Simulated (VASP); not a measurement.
# Li2Pt (P6/mmm) in VASP: further runs, part 2 of 2

VASP 6.6.1.

### 3 Relaxation of cell and atoms, LDA

This run uses another cell than the first one, of 13.46 Å³/atom.

The input, INCAR:

```
SYSTEM = Li2Pt
PREC = Accurate ; ENCUT = 600
EDIFF = 1E-6 ; ISMEAR = 0
SIGMA = 0.15 ; LREAL = .False.
LASPH = .True. ; NELM = 100
ALGO = Normal ; ISIF = 3
LWAVE = .False. ; LCHARG = .False.
IBRION = 2 ; NSW = 80
EDIFFG = -0.01
```

The input, KPOINTS:

```
Automatic mesh
0
Gamma
  9 9 12
  0 0 0
```

The input, POSCAR:

```
Li2Pt
1.0
    4.1860000000      0.0000000000      0.0000000000
   -2.0930000000      3.6251820000      0.0000000000
    0.0000000000      0.0000000000      2.6610000000
Li Pt
2 1
Direct
    0.3333333333      0.6666666667      0.5000000000
    0.6666666667      0.3333333333      0.5000000000
    0.0000000000      0.0000000000      0.0000000000
```

Potentials or basis: VASP PAW LDA potentials, release 64 (Li_sv, Pt).

Run with:

```sh
$ cat potpaw_LDA.64/Li_sv/POTCAR potpaw_LDA.64/Pt/POTCAR > POTCAR
$ mpirun -np 1 vasp_std > vasp.out
```

OUTCAR:

```text
SYSTEM = Li2Pt
   PREC = Accurate
   ENCUT = 600
   EDIFF = 1E-6
   ISMEAR = 0
   LREAL = .False.
   LASPH = .True.
   NELM = 100
   ISIF = 3
   IBRION = 2
   NSW = 80
   EDIFFG = -0.01

 ion  position               nearest neighbor table
   1  0.333  0.667  0.500-   2 2.42   2 2.42   2 2.42   3 2.76   3 2.76   3 2.76   3 2.76   3 2.76
                             3 2.76
   2  0.667  0.333  0.500-   1 2.42   1 2.42   1 2.42   3 2.76   3 2.76   3 2.76   3 2.76   3 2.76
                             3 2.76
   3  0.000  0.000  0.000-   1 2.76   1 2.76   2 2.76   2 2.76   1 2.76   2 2.76   1 2.76   2 2.76
                             2 2.76   2 2.76   1 2.76   1 2.76

  LATTYP: Found a hexagonal cell.
 ALAT       =     4.1860000000
 C/A-ratio  =     0.6356903966

  Lattice vectors:

 A1 = (   4.1860000000,   0.0000000000,   0.0000000000)
 A2 = (  -2.0930000000,   3.6251820000,   0.0000000000)
 A3 = (   0.0000000000,   0.0000000000,   2.6610000000)

Analysis of symmetry for initial positions (statically):
=====================================================================
 Subroutine PRICEL returns:
 Original cell was already a primitive cell.

 Routine SETGRP: Setting up the symmetry group for a
 hexagonal supercell.

 Subroutine GETGRP returns: Found 24 space group operations
 (whereof 24 operations were pure point group operations)
 out of a pool of 24 trial point group operations.

The static configuration has the point symmetry D_6h.

Analysis of symmetry for dynamics (positions and initial velocities):
=====================================================================
 Subroutine PRICEL returns:
 Original cell was already a primitive cell.

 Routine SETGRP: Setting up the symmetry group for a
 hexagonal supercell.

 Subroutine GETGRP returns: Found 24 space group operations
 (whereof 24 operations were pure point group operations)
 out of a pool of 24 trial point group operations.

The dynamic configuration has the point symmetry D_6h.

 Subroutine INISYM returns: Found 24 space group operations
 (whereof 24 operations are pure point group operations),
 and found     1 'primitive' translations

----------------------------------------------------------------------------------------

                                     Primitive cell

  volume of cell :      40.3807

  direct lattice vectors                    reciprocal lattice vectors
     4.186000000  0.000000000  0.000000000     0.238891543  0.137924110  0.000000000
    -2.093000000  3.625182000  0.000000000     0.000000000  0.275848219  0.000000000
     0.000000000  0.000000000  2.661000000     0.000000000  0.000000000  0.375798572

  length of vectors
     4.186000000  4.185999705  2.661000000     0.275848200  0.275848219  0.375798572

  position of ions in fractional coordinates (direct lattice)
     0.333333333  0.666666667  0.500000000
     0.666666667  0.333333333  0.500000000
     0.000000000  0.000000000  0.000000000

  ion indices of the primitive-cell ions
   primitive index   ion index
                 1           1
                 2           2
                 3           3

----------------------------------------------------------------------------------------

 KPOINTS: Automatic mesh

[... 61 lines left out ...]
   ISPIN  =      1    spin polarized calculation?
   LNONCOLLINEAR =      F non collinear calculations
   LSORBIT =      F    spin-orbit coupling
   LASPH  =      T    aspherical Exc in radial PAW
   ENCUT  =  600.0 eV  44.10 Ry    6.64 a.u.   8.36  8.36  5.31*2*pi/ulx,y,z
   NELM   =    100;   NELMIN=  2; NELMDL= -5     # of ELM steps
   EDIFF  = 0.1E-05   stopping-criterion for ELM
   LREAL  =      F    real-space projection
   EDIFFG = -.1E-01   stopping-criterion for IOM
   NSW    =     80    number of steps for IOM
   IBRION =      2    ionic relax: 0-MD 1-quasi-New 2-CG
   NFREE  =      1    steps in history (QN), initial steepest desc. (CG)
   ISIF   =      3    stress and relaxation
   ISYM   =      2    0-nonsym 1-usesym 2-fastsym
   POTIM  = 0.5000    time-step for ionic-motion
   TEBEG  =    0.0;   TEEND  =   0.0 temperature during run
   PSTRESS=    0.0 pullay stress
   NELECT =      16.0000    total number of electrons
   NUPDOWN=      -1.0000    fix difference up-down
   EMIN   =  10.00;   EMAX   =-10.00  energy-range for DOS
   EFERMI =   0.00;   METHOD = LEGACY
   ISMEAR =     0;   SIGMA  =   0.15  broadening in eV -4-tet -1-fermi 0-gaus
   EFERMI_NEDOS =   21; number of points for ismear=-14 and -15
   IALGO  =     38    algorithm
   IMIX   =      4    mixing-type and parameters
     AMIX     =   0.40;   BMIX     =  1.00
     AMIX_MAG =   1.60;   BMIX_MAG =  1.00
  volume/ion in A,a.u.               =      13.46        90.83
  Fermi-wavevector in a.u.,A,eV,Ry     =   1.202422  2.272248 19.671552  1.445818
  Thomas-Fermi vector in A             =   2.338204
   LORBIT       =      0    0 simple, 1 ext, 2 COOP (PROOUT), +10 PAW based schemes
   GGA     = CA    functional components
   LHFCALC =     F    Hartree Fock is set to
   AEXX    =    0.0000 exact exchange contribution
   IVDW    =     0    specifies the selected vdW correction
   LEPSILON=     F    determine dielectric tensor
   LRPA    =     F    only Hartree local field effects (RPA)
 conjugate gradient relaxation of ions
 non-spin polarized calculation
 Gauss-broadening in eV      SIGMA  =   0.15
  energy-cutoff  :      600.00
  volume of cell :       40.38
 maximum number of plane-waves:      1372
 NGX is ok and might be reduce to    36

--------------------------------------- Ionic step        1  -------------------------------------------

 number of electron      15.9999999 magnetization

 Free energy of the ion-electron system (eV)
  ---------------------------------------------------
  ext. energy  EPLUGINS =         0.00000000
  ---------------------------------------------------
  free energy    TOTEN  =       -13.14839615 eV

  energy without entropy =      -13.13440126  energy(sigma->0) =      -13.14139871

------------------------ aborting loop because EDIFF is reached ----------------------------------------

  FORCE on cell =-STRESS in cart. coord.  units (eV):
  Direction    XX          YY          ZZ          XY          YZ          ZX
  --------------------------------------------------------------------------------------
  -------------------------------------------------------------------------------------
  Total       -1.0060716     -1.0060714     -1.3001660      0.0000000     -0.0000000      0.0000000
  in kB      -39.9177054    -39.9176979    -51.5864282      0.0000000     -0.0000000      0.0000000
  external PRESSURE =     -43.8072772 kB  Pullay stress =       0.0000000 kB
[... 172 lines left out ...]
--------------------------------------- Ionic step        6  -------------------------------------------

 number of electron      16.0000003 magnetization

 Free energy of the ion-electron system (eV)
  ---------------------------------------------------
  ext. energy  EPLUGINS =         0.00000000
  ---------------------------------------------------
  free energy    TOTEN  =       -13.18349502 eV

  energy without entropy =      -13.16915817  energy(sigma->0) =      -13.17632660

 E-fermi :   5.6295     XC(G=0): -10.7508

 val. band max:        5.6272739926   @ k =   0.2222   0.2222   0.0833
 cond. band min:       5.6370777525   @ k =   0.2222   0.2222   0.4167
 fundamental gap:      0.0098037599
 Fermi energy:         5.6294700426

 k-point     1 :       0.0000    0.0000    0.0000
  band No.  band energies     occupation
      1     -38.9910      2.00000
      2     -38.8395      2.00000
      3      -1.2056      2.00000
      4       1.0282      2.00000
      5       2.1278      2.00000
      6       2.1278      2.00000
      7       4.9765      2.00000
      8       4.9765      2.00000
      9       9.7224      0.00000
     10       9.7224      0.00000
     11      12.4285      0.00000
     12      12.4285      0.00000
[... 331 lines left out ...]
 k-point    24 :       0.3333    0.3333    0.0833
  band No.  band energies     occupation
      1     -38.9122      2.00000
      2     -38.9122      2.00000
      3      -0.2122      2.00000
      4       2.5440      2.00000
      5       2.5440      2.00000
      6       2.6036      2.00000
      7       4.1832      2.00000
      8       4.1832      2.00000
      9       5.7201      0.39288
     10       5.7201      0.39288
     11      14.4740      0.00000
     12      17.2108      0.00000

 [... further k-points ...]

------------------------ aborting loop because EDIFF is reached ----------------------------------------

  FORCE on cell =-STRESS in cart. coord.  units (eV):
  Direction    XX          YY          ZZ          XY          YZ          ZX
  --------------------------------------------------------------------------------------
  -------------------------------------------------------------------------------------
  Total        0.0064302      0.0064302      0.0071219      0.0000000      0.0000000      0.0000000
  in kB        0.2722517      0.2722516      0.3015399      0.0000000      0.0000000      0.0000000
  external PRESSURE =       0.2820144 kB  Pullay stress =       0.0000000 kB
[... 18 lines left out ...]
  FREE ENERGIE OF THE ION-ELECTRON SYSTEM (eV)
  ---------------------------------------------------
  free  energy   TOTEN  =       -13.1834950238 eV

  energy  without entropy=      -13.1691581710  energy(sigma->0) =      -13.17632660

 reached required accuracy - stopping structural energy minimisation
```

Run time: 57 s. Hardware: 1 thread of Intel Xeon 6975P-C (Granite Rapids), shared host; peak memory 0.2 GiB.

Results:

```yaml
Free_energy: -13.1835 eV
Relaxed_volume: 12.61 Å³/atom
Relaxed_cell: a = 4.076 Å, b = 4.076 Å, c = 2.630 Å, α = 90.00°, β = 90.00°, γ = 120.00°
Space_group_after_relaxing_to_0.1_Å: P6/mmm (No. 191)
Energy_gained_by_relaxing: 11.7 meV/atom
Ionic_steps: 6
Pressure_after_relaxing: 0.0 GPa
Band_gap_on_the_k_mesh: zero (bands 8 and 9 overlap by 1.83 eV)
```

Step by step:
```csv
step,energy change (eV),largest force (eV/Å),pressure (GPa),volume (Å³)
1,0.0000,0.0000,-4.38,40.38
2,-0.0310,0.0000,-0.16,38.27
3,-0.0310,0.0000,-0.15,38.26
4,-0.0339,0.0000,-0.12,38.07
5,-0.0349,0.0000,0.05,37.76
6,-0.0351,0.0000,0.03,37.84
```

Final structure:
```
Li Pt
1.0
     4.07585    0.00000    0.00000
    -2.03792    3.52979    0.00000
     0.00000    0.00000    2.63025
Li Pt
2 1
Direct
  0.33333 0.66667 0.50000
  0.66667 0.33333 0.50000
  0.00000 0.00000 0.00000
```

Caveat: the cutoff is under 1.25 times the usual one of these potentials, so pressure, stress and relaxed cells hold a basis-set (Pulay) error; spin-orbit coupling is left out, which moves the levels of the heavy elements.
